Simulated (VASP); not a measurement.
A run of VASP 6.6.1:

Contents of INCAR:

```
AGGAC = 1.0 ; AGGAX = 1.0
ALDAC = 0.0 ; ALDAX = 1.0
ALGO = Normal ; EDIFF = 1E-6
ENCUT = 520 ; GGA = B5
ISIF = 2 ; ISMEAR = -1
ISPIN = 2 ; IVDW = 12
LASPH = T ; LCHARG = F
LMAXMIX = 4 ; LORBIT = 11
LREAL = F ; LWAVE = F
MAGMOM = 2.5 -2.5 ; NBANDS = 20
NELM = 150 ; PREC = Accurate
SIGMA = 0.1 ; VDW_A1 = 0.4298
VDW_A2 = 4.2359 ; VDW_S6 = 1.0
VDW_S8 = 2.6996
```

File KPOINTS:

```
k-points
0
Gamma
  14 14 8
```

POSCAR

```
Co
1.0
    2.4718495094     -0.0000002869      0.0000000000
   -1.2359245063      2.1406846130      0.0000000000
    0.0000000000      0.0000000000      3.9961208553
Co
2
Direct
    0.6666666667      0.3333333333      0.2500070797
    0.3333333333      0.6666666667      0.7499929203
```

Potentials or basis: VASP PAW PBE potentials, release 64 (Co).

Command:

```console
$ cat potpaw_PBE.64/Co/POTCAR > POTCAR
$ mpirun -np 1 vasp_std > vasp.out
```

Hardware: 1 thread of Intel(R) Xeon(R) Platinum 8375C CPU @ 2.90GHz (Ice Lake), with other jobs on the host.

Question: Estimate the wall time of this run.

Answer: Wall time 3 min on 1 thread of Intel(R) Xeon(R) Platinum 8375C CPU @ 2.90GHz (Ice Lake) (shared host), peak memory 0.22 GiB. Counts: scf iterations 23, k points 168.
